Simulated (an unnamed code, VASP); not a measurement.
NaRh in VASP and in the unnamed code

```xyz
8
Lattice="9.8968 0.0000 0.0000 0.0000 3.4601 0.0000 0.0000 0.0000 4.0763" Properties=species:S:1:pos:R:3 pbc="T T T"
Na    1.1975    0.8650    0.4321
Na    8.6993    2.5951    3.6442
Na    3.7509    2.5951    2.4702
Na    6.1459    0.8650    1.6061
Rh    8.4321    0.8650    2.0504
Rh    1.4647    2.5951    2.0259
Rh    6.4131    2.5951    0.0122
Rh    3.4837    0.8650    4.0640
```

Alike in both runs: task relaxation of cell and atoms; functional PBE; k mesh 2 × 6 × 4; occupations gaussian, width 0.1 eV; no spin polarisation.

|  | VASP | unnamed code |
| --- | --- | --- |
| version | VASP 6.6.1 | unnamed code |
| potentials or method | VASP PAW PBE potentials, release 64 (Na_pv, Rh_pv) | scalar-relativistic, plane waves, PAW |
| plane-wave cutoff (eV) | 600 | 420 |
| valence electrons in the cell | 88 | 104 |

The unnamed code gave:

- gap on the k mesh at the Fermi level, each at its own relaxed structure (eV): none
- relaxed volume (Å³/atom): 19.80
- relaxed length of the cell vector where the two differ most in proportion (Å): 5.271

**Question.** Which values does VASP return?

**Answer.** gap on the k mesh at the Fermi level, each at its own relaxed structure (eV): none; relaxed volume (Å³/atom): 19.80; relaxed length of the cell vector where the two differ most in proportion (Å): 5.213.

A gap of «none» marks a metal or a gap that the smearing closes. VASP's potentials hold 88 valence electrons a cell and the unnamed code's 104, so a difference there can come from the potentials and not from the codes.

The k mesh is coarse, so the values compare programs but aren't converged.

How long it took:

|  | VASP | unnamed code |
| --- | --- | --- |
| wall time | not given | 206 s |
| run on | 1 core | 1 thread |
| processor | AMD EPYC 9R45 (Zen 5) | Intel Xeon Platinum 8488C (Sapphire Rapids) |
| launch command | `mpirun -np 1 vasp_std > vasp.out` | `dft run input.yaml --threads 1 --pin off --max-ram 2560MiB --backend cpu --events-out ev --progress --plain --runs-dir out` |

Each time is that of a single run on a shared host, so it is rough. The unnamed code's time covers its whole relaxation, of 18 steps. The unnamed code was a development build. These times show the scale of the cost.
